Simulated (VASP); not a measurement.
# CsCl (Pm-3m) in VASP: further runs

The runs below take CsCl through single point, relaxation of cell and atoms, with PBE.

All numbers are computed with VASP 6.6.1; they aren't measurements. Logs are shortened: lines on timing, memory, paths and dates and some standing lists are left out, and cuts for length are marked.

## (1) The cell of the first run

Symmetry: Pm-3m, No. 221, cubic system. Conventional cell: a = 4.203 Å, b = 4.203 Å, c = 4.203 Å, α = 90.00°, β = 90.00°, γ = 90.00°. Within 4.8 Å of Cs (site symmetry m-3m) lie 8 Cl at 3.64 Å and 6 Cs at 4.20 Å. Cl (site symmetry m-3m) has 8 Cs at 3.64 Å and 6 Cl at 4.20 Å within 4.8 Å.

## (2) Single point, PBE

INCAR

```
PREC = Accurate
ENCUT = 500
EDIFF = 1E-6
ISMEAR = 0
SIGMA = 0.02
LREAL = F
LASPH = T
NELM = 120
ALGO = Normal
ISIF = 2
LWAVE = F
LCHARG = F
GGA = PE
NBANDS = 15
GGA_COMPAT = F
```

KPOINTS

```
regular mesh
0
Gamma
  6 6 6
```

POSCAR

```
CsCl
1.0
    4.2029288885      0.0000000000      0.0000000000
    0.0000000000      4.2029288885      0.0000000000
    0.0000000000      0.0000000000      4.2029288885
Cs Cl
1 1
Direct
    0.0000000000      0.0000000000      0.0000000000
    0.5000000000      0.5000000000      0.5000000000
```

Potentials or basis: VASP PAW PBE potentials, release 64 (Cs_sv, Cl).

Launch:

```bash
> cat potpaw_PBE.64/Cs_sv/POTCAR potpaw_PBE.64/Cl/POTCAR > POTCAR
> mpirun -np 1 vasp_std > vasp.out
```

OUTCAR:

```text
PREC = Accurate
   ENCUT = 500
   EDIFF = 1E-6
   ISMEAR = 0
   LREAL = F
   LASPH = T
   NELM = 120
   ISIF = 2
   GGA = PE

 ion  position               nearest neighbor table
   1  0.000  0.000  0.000-
   2  0.500  0.500  0.500-

  LATTYP: Found a simple cubic cell.
 ALAT       =     4.2029288885

  Lattice vectors:

 A1 = (   4.2029288885,   0.0000000000,   0.0000000000)
 A2 = (   0.0000000000,   4.2029288885,   0.0000000000)
 A3 = (   0.0000000000,   0.0000000000,   4.2029288885)

Analysis of symmetry for initial positions (statically):
=====================================================================
 Subroutine PRICEL returns:
 Original cell was already a primitive cell.

 Routine SETGRP: Setting up the symmetry group for a
 simple cubic supercell.

 Subroutine GETGRP returns: Found 48 space group operations
 (whereof 48 operations were pure point group operations)
 out of a pool of 48 trial point group operations.

The static configuration has the point symmetry O_h .

Analysis of symmetry for dynamics (positions and initial velocities):
=====================================================================
 Subroutine PRICEL returns:
 Original cell was already a primitive cell.

 Routine SETGRP: Setting up the symmetry group for a
 simple cubic supercell.

 Subroutine GETGRP returns: Found 48 space group operations
 (whereof 48 operations were pure point group operations)
 out of a pool of 48 trial point group operations.

The dynamic configuration has the point symmetry O_h .

 Subroutine INISYM returns: Found 48 space group operations
 (whereof 48 operations are pure point group operations),
 and found     1 'primitive' translations

----------------------------------------------------------------------------------------

                                     Primitive cell

  volume of cell :      74.2431

  direct lattice vectors                    reciprocal lattice vectors
     4.202928888  0.000000000  0.000000000     0.237929317  0.000000000  0.000000000
     0.000000000  4.202928888  0.000000000     0.000000000  0.237929317  0.000000000
     0.000000000  0.000000000  4.202928888     0.000000000  0.000000000  0.237929317

  length of vectors
     4.202928888  4.202928888  4.202928888     0.237929317  0.237929317  0.237929317

  position of ions in fractional coordinates (direct lattice)
     0.000000000  0.000000000  0.000000000
     0.500000000  0.500000000  0.500000000

  ion indices of the primitive-cell ions
   primitive index   ion index
                 1           1
                 2           2

----------------------------------------------------------------------------------------

 KPOINTS: regular mesh

Automatic generation of k-mesh.
 Grid dimensions read from file:
 generate k-points for:    6    6    6

 Generating k-lattice:

  Cartesian coordinates                     Fractional coordinates (reciprocal lattice)
     0.039654886  0.000000000  0.000000000     0.166666667  0.000000000  0.000000000
     0.000000000  0.039654886  0.000000000     0.000000000  0.166666667  0.000000000
     0.000000000  0.000000000  0.039654886     0.000000000  0.000000000  0.166666667

  Length of vectors
     0.039654886  0.039654886  0.039654886

  Shift w.r.t. Gamma in fractional coordinates (k-lattice)
     0.000000000  0.000000000  0.000000000

 Subroutine IBZKPT returns following result:
 ===========================================

 Found     20 irreducible k-points:

 Following reciprocal coordinates:
            Coordinates               Weight
  0.000000  0.000000  0.000000      1.000000
  0.166667  0.000000  0.000000      6.000000
  0.333333  0.000000  0.000000      6.000000
  0.500000  0.000000  0.000000      3.000000
  0.166667  0.166667  0.000000     12.000000
  0.333333  0.166667  0.000000     24.000000
[... 12 lines left out ...]
  0.500000  0.500000  0.333333      6.000000
  0.500000  0.500000  0.500000      1.000000
   k-points           NKPTS =     20   k-points in BZ     NKDIM =     20   number of bands    NBANDS=     15
   number of dos      NEDOS =    301   number of ions     NIONS =      2
   total plane-waves  NPLWV =  32768
   dimension x,y,z NGX =    32 NGY =   32 NGZ =   32
   dimension x,y,z NGXF=    64 NGYF=   64 NGZF=   64
   ions per type =               1   1
   NGX,Y,Z   is equivalent  to a cutoff of  12.66, 12.66, 12.66 a.u.
   NGXF,Y,Z  is equivalent  to a cutoff of  25.32, 25.32, 25.32 a.u.
 SYSTEM =  unknown system
   PREC   = accura    normal or accurate (medium, high low for compatibility)
   ISTART =      0    job   : 0-new  1-cont  2-samecut
   ICHARG =      2    charge: 1-file 2-atom 10-const
   ISPIN  =      1    spin polarized calculation?
   LNONCOLLINEAR =      F non collinear calculations
   LSORBIT =      F    spin-orbit coupling
   LASPH  =      T    aspherical Exc in radial PAW
   ENCUT  =  500.0 eV  36.75 Ry    6.06 a.u.   7.66  7.66  7.66*2*pi/ulx,y,z
   NELM   =    120;   NELMIN=  2; NELMDL= -5     # of ELM steps
   EDIFF  = 0.1E-05   stopping-criterion for ELM
   LREAL  =      F    real-space projection
   EDIFFG = 0.1E-04   stopping-criterion for IOM
   NSW    =      0    number of steps for IOM
   IBRION =     -1    ionic relax: 0-MD 1-quasi-New 2-CG
   NFREE  =      0    steps in history (QN), initial steepest desc. (CG)
   ISIF   =      2    stress and relaxation
   ISYM   =      2    0-nonsym 1-usesym 2-fastsym
   POTIM  = 0.5000    time-step for ionic-motion
   TEBEG  =    0.0;   TEEND  =   0.0 temperature during run
   PSTRESS=    0.0 pullay stress
   NELECT =      16.0000    total number of electrons
   NUPDOWN=      -1.0000    fix difference up-down
   EMIN   =  10.00;   EMAX   =-10.00  energy-range for DOS
   EFERMI =   0.00;   METHOD = LEGACY
   ISMEAR =     0;   SIGMA  =   0.02  broadening in eV -4-tet -1-fermi 0-gaus
   EFERMI_NEDOS =   21; number of points for ismear=-14 and -15
   IALGO  =     38    algorithm
   IMIX   =      4    mixing-type and parameters
     AMIX     =   0.40;   BMIX     =  1.00
     AMIX_MAG =   1.60;   BMIX_MAG =  1.00
  volume/ion in A,a.u.               =      37.12       250.51
  Fermi-wavevector in a.u.,A,eV,Ry     =   0.981513  1.854791 13.107418  0.963368
  Thomas-Fermi vector in A             =   2.112525
   LORBIT       =      0    0 simple, 1 ext, 2 COOP (PROOUT), +10 PAW based schemes
   GGA     = PE    functional components
   LHFCALC =     F    Hartree Fock is set to
   AEXX    =    0.0000 exact exchange contribution
   IVDW    =     0    specifies the selected vdW correction
   LEPSILON=     F    determine dielectric tensor
   LRPA    =     F    only Hartree local field effects (RPA)
 non-spin polarized calculation
 Gauss-broadening in eV      SIGMA  =   0.02
  energy-cutoff  :      500.00
  volume of cell :       74.24
 maximum number of plane-waves:      1924
 NGX is ok and might be reduce to    32

 number of electron      15.9999991 magnetization

 Free energy of the ion-electron system (eV)
  ---------------------------------------------------
  ext. energy  EPLUGINS =         0.00000000
  ---------------------------------------------------
  free energy    TOTEN  =        -6.54114867 eV

  energy without entropy =       -6.54114867  energy(sigma->0) =       -6.54114867

 E-fermi :  -0.5202     XC(G=0):  -7.9961

 val. band max:       -0.6056305858   @ k =   0.0000   0.0000   0.0000
 cond. band min:       4.4011482349   @ k =   0.0000   0.0000   0.0000
 fundamental gap:      5.0067788207
 Fermi energy:        -0.5202159073

 k-point     1 :       0.0000    0.0000    0.0000
  band No.  band energies     occupation
      1     -20.0725      2.00000
      2     -12.7089      2.00000
      3      -6.5967      2.00000
      4      -6.5967      2.00000
      5      -6.5967      2.00000
      6      -0.6056      2.00000
      7      -0.6056      2.00000
      8      -0.6056      2.00000
      9       4.4011      0.00000
     10       4.8313      0.00000
     11       4.8313      0.00000
     12       9.2099      0.00000
     13       9.2099      0.00000
     14       9.2099      0.00000
     15      12.3825      0.00000

 k-point     2 :       0.1667    0.0000    0.0000
  band No.  band energies     occupation
      1     -20.0567      2.00000
      2     -12.7145      2.00000
      3      -6.7276      2.00000
      4      -6.5690      2.00000
      5      -6.5690      2.00000
      6      -0.9179      2.00000
      7      -0.6509      2.00000
      8      -0.6509      2.00000
      9       4.9861      0.00000
     10       5.0047      0.00000
     11       5.4286      0.00000
     12       8.9983      0.00000
     13       8.9983      0.00000
     14       9.3529      0.00000
     15      11.0202      0.00000

 k-point     3 :       0.3333    0.0000    0.0000
  band No.  band energies     occupation
      1     -20.0246      2.00000
      2     -12.7278      2.00000
      3      -6.9652      2.00000
      4      -6.5122      2.00000
      5      -6.5122      2.00000
      6      -1.4356      2.00000
      7      -0.7450      2.00000
      8      -0.7450      2.00000
      9       5.4510      0.00000
     10       6.1062      0.00000
     11       6.9298      0.00000
     12       8.7281      0.00000
     13       8.7281      0.00000
     14       9.3969      0.00000
     15       9.7026      0.00000
[... 271 lines left out ...]
 k-point    19 :       0.5000    0.5000    0.3333
  band No.  band energies     occupation
      1     -19.9132      2.00000
      2     -12.5787      2.00000
      3      -7.1117      2.00000
      4      -7.1117      2.00000
      5      -6.9100      2.00000
      6      -1.4299      2.00000
      7      -1.4299      2.00000
      8      -1.3644      2.00000
      9       7.0317      0.00000
     10       7.4959      0.00000
     11       7.4959      0.00000
     12       7.8906      0.00000
     13       9.9440      0.00000
     14       9.9440      0.00000
     15      11.3617      0.00000

 k-point    20 :       0.5000    0.5000    0.5000
  band No.  band energies     occupation
      1     -19.8998      2.00000
      2     -12.5617      2.00000
      3      -7.0615      2.00000
      4      -7.0615      2.00000
      5      -7.0615      2.00000
      6      -1.5661      2.00000
      7      -1.5661      2.00000
      8      -1.5661      2.00000
      9       7.6396      0.00000
     10       7.6396      0.00000
     11       7.6396      0.00000
     12       9.5925      0.00000
     13       9.5925      0.00000
     14       9.5925      0.00000
     15      11.4136      0.00000

------------------------ aborting loop because EDIFF is reached ----------------------------------------

  FORCE on cell =-STRESS in cart. coord.  units (eV):
  Direction    XX          YY          ZZ          XY          YZ          ZX
  --------------------------------------------------------------------------------------
  -------------------------------------------------------------------------------------
  Total        0.0172681      0.0172681      0.0172681     -0.0000000      0.0000000      0.0000000
  in kB        0.3726472      0.3726472      0.3726472     -0.0000000      0.0000000      0.0000000
  external PRESSURE =       0.3726472 kB  Pullay stress =       0.0000000 kB

 VOLUME and BASIS-vectors are now :
 -----------------------------------------------------------------------------
  energy-cutoff  :      500.00
  volume of cell :       74.24
      direct lattice vectors                 reciprocal lattice vectors
     4.202928888  0.000000000  0.000000000     0.237929317  0.000000000  0.000000000
     0.000000000  4.202928888  0.000000000     0.000000000  0.237929317  0.000000000
     0.000000000  0.000000000  4.202928888     0.000000000  0.000000000  0.237929317

 POSITION                                       TOTAL-FORCE (eV/Angst)
 -----------------------------------------------------------------------------------
      0.00000      0.00000      0.00000         0.000000      0.000000      0.000000
      2.10146      2.10146      2.10146         0.000000      0.000000      0.000000
 -----------------------------------------------------------------------------------
    total drift:                                0.000000      0.000000     -0.000000

  FREE ENERGIE OF THE ION-ELECTRON SYSTEM (eV)
  ---------------------------------------------------
  free  energy   TOTEN  =        -6.5411486686 eV

  energy  without entropy=       -6.5411486686  energy(sigma->0) =       -6.54114867
```

Run time: 12 s. Hardware: 1 thread of Intel Xeon Platinum 8488C (Sapphire Rapids), shared host; peak memory 0.18 GiB.

What came out:

```yaml
Free_energy: -6.5411 eV
Pressure: 0.0 GPa
Band_gap_on_the_k_mesh: 5.01 eV
```

Caveat: spin-orbit coupling is left out, which moves the levels of the heavy elements.

## (3) Relaxation of cell and atoms, PBE

This run uses another cell than the first one, of 35.57 Å³/atom.

INCAR

```
PREC = Accurate
ENCUT = 500
EDIFF = 1E-7
ISMEAR = 0
SIGMA = 0.02
LREAL = F
LASPH = T
NELM = 120
ALGO = Normal
ISIF = 3
LWAVE = F
LCHARG = F
GGA = PE
IBRION = 2
NSW = 70
EDIFFG = -0.02
GGA_COMPAT = F
NELMIN = 4
```

KPOINTS

```
Automatic mesh
0
Gamma
  6 6 6
```

POSCAR

```
CsCl
1.0
    4.1436980000      0.0000000000      0.0000000000
    0.0000000000      4.1436980000      0.0000000000
    0.0000000000      0.0000000000      4.1436980000
Cs Cl
1 1
Direct
    0.0000000000      0.0000000000      0.0000000000
    0.5000000000      0.5000000000      0.5000000000
```

Potentials or basis: VASP PAW PBE potentials, release 64 (Cs_sv, Cl).

Launch:

```bash
> cat potpaw_PBE.64/Cs_sv/POTCAR potpaw_PBE.64/Cl/POTCAR > POTCAR
> mpirun -np 1 vasp_std > vasp.out
```

Run time: 23 s. Hardware: 1 thread of Intel Xeon Platinum 8488C (Sapphire Rapids), shared host; peak memory 0.17 GiB.

It converged, with:

```
Free energy                           : -6.5403 eV
Relaxed volume                        : 37.32 Å³/atom
Relaxed cell                          : a = 4.210 Å, b = 4.210 Å, c = 4.210 Å, α = 90.00°, β = 90.00°, γ = 90.00°
Space group after relaxing (to 0.1 Å) : Pm-3m (No. 221)
Energy gained by relaxing             : 3.6 meV/atom
Ionic steps                           : 3
Pressure after relaxing               : 0.0 GPa
Band gap on the k mesh                : 4.99 eV
```

Step by step:
| step | energy change (eV) | largest force (eV/Å) | pressure (GPa) | volume (Å³) |
| --- | --- | --- | --- | --- |
| 1 | 0.0000 | 0.0000 | 0.74 | 71.15 |
| 2 | -0.0057 | 0.0000 | 0.33 | 72.86 |
| 3 | -0.0072 | 0.0000 | -0.04 | 74.63 |

Final structure:
```
Cs Cl
1.0
     4.21028    0.00000    0.00000
     0.00000    4.21028    0.00000
     0.00000    0.00000    4.21028
Cs Cl
1 1
Cartesian
  0.0000 0.0000 0.0000
  2.1051 2.1051 2.1051
```

Levels at points of the mesh, in eV from the valence-band top:
| k point | band 6 | band 7 | band 8 | band 9 | band 10 | band 11 |
| --- | --- | --- | --- | --- | --- | --- |
| (0.00, 0.00, 0.00) | 0.00 | 0.00 | 0.00 | 4.99 | 5.44 | 5.44 |
| (0.50, 0.00, 0.00) | -1.04 | -0.18 | -0.18 | 6.38 | 7.30 | 8.48 |
| (0.50, 0.50, 0.00) | -0.41 | -0.41 | -0.03 | 5.88 | 5.97 | 7.90 |
| (0.50, 0.50, 0.50) | -0.95 | -0.95 | -0.95 | 8.22 | 8.22 | 8.22 |

Caveat: spin-orbit coupling is left out, which moves the levels of the heavy elements.
